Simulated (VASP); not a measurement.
# NbH (I4/mmm) in VASP: single point with LDA

Aim: the single point of NbH with LDA.

Everything below comes from runs of VASP 6.6.1. Logs are shortened: lines on timing, memory, paths and dates and some standing lists are left out, and cuts for length are marked.

### Step 1. The cell of the first run

It takes space group I4/mmm (No. 139, tetragonal). The conventional cell has a = 3.152 Å, b = 3.152 Å, c = 3.892 Å, α = 90.00°, β = 90.00°, γ = 90.00°. Within 2.6 Å of Nb (site symmetry 4/mmm) lie 6 H at 1.95 to 2.23 Å. H (site symmetry 4/mmm) has 6 Nb at 1.95 to 2.23 Å within 2.6 Å.

### Step 2. Single point, LDA

The input, INCAR:

```
SYSTEM = NbH
PREC = Accurate ; ENCUT = 500
EDIFF = 1E-6 ; ISMEAR = -1
SIGMA = 0.02 ; LREAL = .FALSE.
LASPH = .TRUE. ; NELM = 120
ALGO = Normal ; ISIF = 2
LWAVE = .FALSE. ; LCHARG = .TRUE.
LELF = .TRUE. ; LVHAR = .TRUE.
NBANDS = 14 ; GGA_COMPAT = .FALSE.
```

The input, KPOINTS:

```
regular mesh
0
G
  10 10 10
  0 0 0
```

The input, POSCAR:

```
NbH
1.0
   -1.5758842363      1.5758842363      1.9458795094
    1.5758842363     -1.5758842363      1.9458795094
    1.5758842363      1.5758842363     -1.9458795094
Nb H
1 1
Direct
    0.0000000000      0.0000000000      0.0000000000
    0.5000000000      0.5000000000      0.0000000000
```

Potentials or basis: VASP PAW LDA potentials, release 64 (Nb_sv, H).

On the command line:

```console
> cat potpaw_LDA.64/Nb_sv/POTCAR potpaw_LDA.64/H/POTCAR > POTCAR
> mpirun -np 1 vasp_std > vasp.out
```

OUTCAR:

```text
SYSTEM = NbH
   PREC = Accurate
   ENCUT = 500
   EDIFF = 1E-6
   ISMEAR = -1
   LREAL = .FALSE.
   LASPH = .TRUE.
   NELM = 120
   ISIF = 2

 ion  position               nearest neighbor table
   1  0.000  0.000  0.000-   2 1.95   2 1.95
   2  0.500  0.500  0.000-   1 1.95   1 1.95

  LATTYP: Found a body centered tetragonal cell.
 ALAT       =     3.1517684726
 C/A-ratio  =     1.2347858203

  Lattice vectors:

 A1 = (  -1.5758842363,   1.5758842363,   1.9458795094)
 A2 = (   1.5758842363,  -1.5758842363,   1.9458795094)
 A3 = (   1.5758842363,   1.5758842363,  -1.9458795094)

Analysis of symmetry for initial positions (statically):
=====================================================================
 Subroutine PRICEL returns:
 Original cell was already a primitive cell.

 Routine SETGRP: Setting up the symmetry group for a
 body centered tetragonal supercell.

 Subroutine GETGRP returns: Found 16 space group operations
 (whereof 16 operations were pure point group operations)
 out of a pool of 16 trial point group operations.

The static configuration has the point symmetry D_4h.

Analysis of symmetry for dynamics (positions and initial velocities):
=====================================================================
 Subroutine PRICEL returns:
 Original cell was already a primitive cell.

 Routine SETGRP: Setting up the symmetry group for a
 body centered tetragonal supercell.

 Subroutine GETGRP returns: Found 16 space group operations
 (whereof 16 operations were pure point group operations)
 out of a pool of 16 trial point group operations.

The dynamic configuration has the point symmetry D_4h.

 Subroutine INISYM returns: Found 16 space group operations
 (whereof 16 operations are pure point group operations),
 and found     1 'primitive' translations

----------------------------------------------------------------------------------------

                                     Primitive cell

  volume of cell :      19.3297

  direct lattice vectors                    reciprocal lattice vectors
    -1.575884236  1.575884236  1.945879509     0.000000000  0.317282189  0.256953217
     1.575884236 -1.575884236  1.945879509     0.317282189  0.000000000  0.256953217
     1.575884236  1.575884236 -1.945879509     0.317282189  0.317282189  0.000000000

  length of vectors
     2.958592455  2.958592455  2.958592455     0.408280471  0.408280471  0.448704775

  position of ions in fractional coordinates (direct lattice)
     0.000000000  0.000000000  0.000000000
     0.500000000  0.500000000  0.000000000

  ion indices of the primitive-cell ions
   primitive index   ion index
                 1           1
                 2           2

----------------------------------------------------------------------------------------

 KPOINTS: regular mesh

Automatic generation of k-mesh.
 Grid dimensions read from file:
 generate k-points for:   10   10   10

 Generating k-lattice:

  Cartesian coordinates                     Fractional coordinates (reciprocal lattice)
     0.000000000  0.031728219  0.025695322     0.100000000 -0.000000000  0.000000000
     0.031728219  0.000000000  0.025695322    -0.000000000  0.100000000  0.000000000
     0.031728219  0.031728219  0.000000000     0.000000000  0.000000000  0.100000000

  Length of vectors
     0.040828047  0.040828047  0.044870477

  Shift w.r.t. Gamma in fractional coordinates (k-lattice)
     0.000000000  0.000000000  0.000000000

 Subroutine IBZKPT returns following result:
 ===========================================

 Found    102 irreducible k-points:

 Following reciprocal coordinates:
            Coordinates               Weight
  0.000000  0.000000  0.000000      1.000000
  0.100000  0.000000 -0.000000      8.000000
  0.200000  0.000000 -0.000000      8.000000
  0.300000  0.000000 -0.000000      8.000000
  0.400000  0.000000 -0.000000      8.000000
  0.500000 -0.000000  0.000000      4.000000
[... 16 lines left out ...]
  0.300000  0.300000 -0.000000      8.000000
  0.400000  0.300000 -0.000000     16.000000
 [... further k-points ...]
   k-points           NKPTS =    102   k-points in BZ     NKDIM =    102   number of bands    NBANDS=     14
   number of dos      NEDOS =    301   number of ions     NIONS =      2
   total plane-waves  NPLWV =  13824
   dimension x,y,z NGX =    24 NGY =   24 NGZ =   24
   dimension x,y,z NGXF=    48 NGYF=   48 NGZF=   48
   ions per type =               1   1
   NGX,Y,Z   is equivalent  to a cutoff of  13.49, 13.49, 13.49 a.u.
   NGXF,Y,Z  is equivalent  to a cutoff of  26.97, 26.97, 26.97 a.u.
 SYSTEM =  NbH
   PREC   = accura    normal or accurate (medium, high low for compatibility)
   ISTART =      0    job   : 0-new  1-cont  2-samecut
   ICHARG =      2    charge: 1-file 2-atom 10-const
   ISPIN  =      1    spin polarized calculation?
   LNONCOLLINEAR =      F non collinear calculations
   LSORBIT =      F    spin-orbit coupling
   LASPH  =      T    aspherical Exc in radial PAW
   ENCUT  =  500.0 eV  36.75 Ry    6.06 a.u.   5.39  5.39  5.39*2*pi/ulx,y,z
   NELM   =    120;   NELMIN=  2; NELMDL= -5     # of ELM steps
   EDIFF  = 0.1E-05   stopping-criterion for ELM
   LREAL  =      F    real-space projection
   EDIFFG = 0.1E-04   stopping-criterion for IOM
   NSW    =      0    number of steps for IOM
   IBRION =     -1    ionic relax: 0-MD 1-quasi-New 2-CG
   NFREE  =      0    steps in history (QN), initial steepest desc. (CG)
   ISIF   =      2    stress and relaxation
   ISYM   =      2    0-nonsym 1-usesym 2-fastsym
   POTIM  = 0.5000    time-step for ionic-motion
   TEBEG  =    0.0;   TEEND  =   0.0 temperature during run
   PSTRESS=    0.0 pullay stress
   NELECT =      14.0000    total number of electrons
   NUPDOWN=      -1.0000    fix difference up-down
   EMIN   =  10.00;   EMAX   =-10.00  energy-range for DOS
   EFERMI =   0.00;   METHOD = LEGACY
   ISMEAR =    -1;   SIGMA  =   0.02  broadening in eV -4-tet -1-fermi 0-gaus
   EFERMI_NEDOS =   21; number of points for ismear=-14 and -15
   IALGO  =     38    algorithm
   IMIX   =      4    mixing-type and parameters
     AMIX     =   0.40;   BMIX     =  1.00
     AMIX_MAG =   1.60;   BMIX_MAG =  1.00
  volume/ion in A,a.u.               =       9.66        65.22
  Fermi-wavevector in a.u.,A,eV,Ry     =   1.470199  2.778272 29.408772  2.161484
  Thomas-Fermi vector in A             =   2.585484
   LORBIT       =      0    0 simple, 1 ext, 2 COOP (PROOUT), +10 PAW based schemes
   GGA     = CA    functional components
   LHFCALC =     F    Hartree Fock is set to
   AEXX    =    0.0000 exact exchange contribution
   IVDW    =     0    specifies the selected vdW correction
   LEPSILON=     F    determine dielectric tensor
   LRPA    =     F    only Hartree local field effects (RPA)
 non-spin polarized calculation
  energy-cutoff  :      500.00
  volume of cell :       19.33
 maximum number of plane-waves:       500
 NGX is ok and might be reduce to    24

 number of electron      14.0000000 magnetization

 Free energy of the ion-electron system (eV)
  ---------------------------------------------------
  ext. energy  EPLUGINS =         0.00000000
  ---------------------------------------------------
  free energy    TOTEN  =       -15.17090284 eV

  energy without entropy =      -15.16930984  energy(sigma->0) =      -15.17010634

 E-fermi :  11.6810     XC(G=0): -12.9027

 val. band max:       11.6742351182   @ k =  -0.2000   0.4000   0.1000
 cond. band min:      11.6967024922   @ k =   0.4000   0.0000  -0.0000
 fundamental gap:      0.0224673740
 Fermi energy:        11.6810360739

 k-point     1 :       0.0000    0.0000    0.0000
  band No.  band energies     occupation
      1     -43.1088      2.00000
      2     -18.7833      2.00000
      3     -18.7182      2.00000
      4     -18.7182      2.00000
      5       1.8294      2.00000
      6      10.8720      2.00000
      7      10.8720      2.00000
      8      12.3115      0.00000
      9      12.6080      0.00000
     10      13.5806      0.00000
     11      22.1787      0.00000
     12      23.1536      0.00000
     13      24.2130      0.00000
     14      24.2130      0.00000

 k-point     2 :       0.1000    0.0000   -0.0000
  band No.  band energies     occupation
      1     -43.0909      2.00000
      2     -18.8802      2.00000
      3     -18.7506      2.00000
      4     -18.7427      2.00000
      5       2.1635      2.00000
      6      10.7643      2.00000
      7      10.9815      2.00000
      8      12.2266      0.00000
      9      12.5568      0.00000
     10      13.4084      0.00000
     11      20.7667      0.00000
     12      23.8441      0.00000
     13      24.8862      0.00000
     14      25.4068      0.00000

 k-point     3 :       0.2000    0.0000   -0.0000
  band No.  band energies     occupation
      1     -43.0436      2.00000
      2     -19.1913      2.00000
      3     -18.8061      2.00000
      4     -18.7686      2.00000
      5       3.0780      2.00000
      6      10.1541      2.00000
      7      10.8900      2.00000
      8      12.1715      0.00000
      9      12.9616      0.00000
     10      13.3847      0.00000
     11      18.9497      0.00000
     12      25.4047      0.00000
     13      26.6984      0.00000
     14      27.4428      0.00000
[... 324 lines left out ...]
 k-point    23 :       0.3000    0.3000   -0.0000
  band No.  band energies     occupation
      1     -42.8908      2.00000
      2     -19.6828      2.00000
      3     -19.3731      2.00000
      4     -18.9037      2.00000
      5       5.4924      2.00000
      6       8.7182      2.00000
      7       9.8798      2.00000
      8      12.4983      0.00000
      9      14.4125      0.00000
     10      16.9154      0.00000
     11      19.3864      0.00000
     12      22.5676      0.00000
     13      24.8536      0.00000
     14      28.8674      0.00000

 k-point    24 :       0.4000    0.3000   -0.0000
  band No.  band energies     occupation
      1     -42.8826      2.00000
      2     -19.6513      2.00000
      3     -19.4201      2.00000
      4     -18.9462      2.00000
      5       4.8242      2.00000
      6       8.7481      2.00000
      7      10.4840      2.00000
      8      12.9421      0.00000
      9      15.1684      0.00000
     10      17.1883      0.00000
     11      19.6083      0.00000
     12      20.7840      0.00000
     13      25.5420      0.00000
     14      27.6188      0.00000

 [... further k-points ...]

------------------------ aborting loop because EDIFF is reached ----------------------------------------

  FORCE on cell =-STRESS in cart. coord.  units (eV):
  Direction    XX          YY          ZZ          XY          YZ          ZX
  --------------------------------------------------------------------------------------
  -------------------------------------------------------------------------------------
  Total       -0.0274974     -0.0274974     -0.0263647      0.0000000      0.0000000      0.0000000
  in kB       -2.2791745     -2.2791745     -2.1852876      0.0000000      0.0000000      0.0000000
  external PRESSURE =      -2.2478789 kB  Pullay stress =       0.0000000 kB

 VOLUME and BASIS-vectors are now :
 -----------------------------------------------------------------------------
  energy-cutoff  :      500.00
  volume of cell :       19.33
      direct lattice vectors                 reciprocal lattice vectors
    -1.575884236  1.575884236  1.945879509     0.000000000  0.317282189  0.256953217
     1.575884236 -1.575884236  1.945879509     0.317282189  0.000000000  0.256953217
     1.575884236  1.575884236 -1.945879509     0.317282189  0.317282189  0.000000000

 POSITION                                       TOTAL-FORCE (eV/Angst)
 -----------------------------------------------------------------------------------
      0.00000      0.00000      0.00000        -0.000000     -0.000000      0.000000
      0.00000      0.00000      1.94588         0.000000      0.000000     -0.000000
 -----------------------------------------------------------------------------------
    total drift:                               -0.000000      0.000000     -0.000000

  FREE ENERGIE OF THE ION-ELECTRON SYSTEM (eV)
  ---------------------------------------------------
  free  energy   TOTEN  =       -15.1709028427 eV

  energy  without entropy=      -15.1693098396  energy(sigma->0) =      -15.17010634
```

Wall time 14 s (1 thread of Intel Xeon (Emerald Rapids), shared host); peak memory 0.15 GiB.

Results:

| Property | Result |
| --- | --- |
| Free energy | -15.1709 eV |
| Pressure | -0.2 GPa |
| Band gap on the k mesh | zero (bands 7 and 8 overlap by 4.37 eV) |

Levels at points of the mesh, in eV from the Fermi level:
```
           k point  band 3  band 4  band 5  band 6  band 7  band 8  band 9  band 10  band 11  band 12
(0.00, 0.00, 0.00)  -30.40  -30.40   -9.85   -0.81   -0.81    0.63    0.93     1.90    10.50    11.47
(0.50, 0.00, 0.00)  -30.65  -30.48   -4.83   -4.63   -1.77   -0.17    3.38     4.52     7.59     9.26
(0.50, 0.50, 0.00)  -30.91  -30.60   -8.48   -3.54    1.54    3.27    3.92     5.16     8.48     8.95
(0.50, 0.50, 0.50)  -30.98  -30.98   -8.56   -3.97    3.92    4.04    4.62     4.62     7.99     7.99
```

The gap in the log of VASP goes by the Fermi energy; the results here count the filled bands.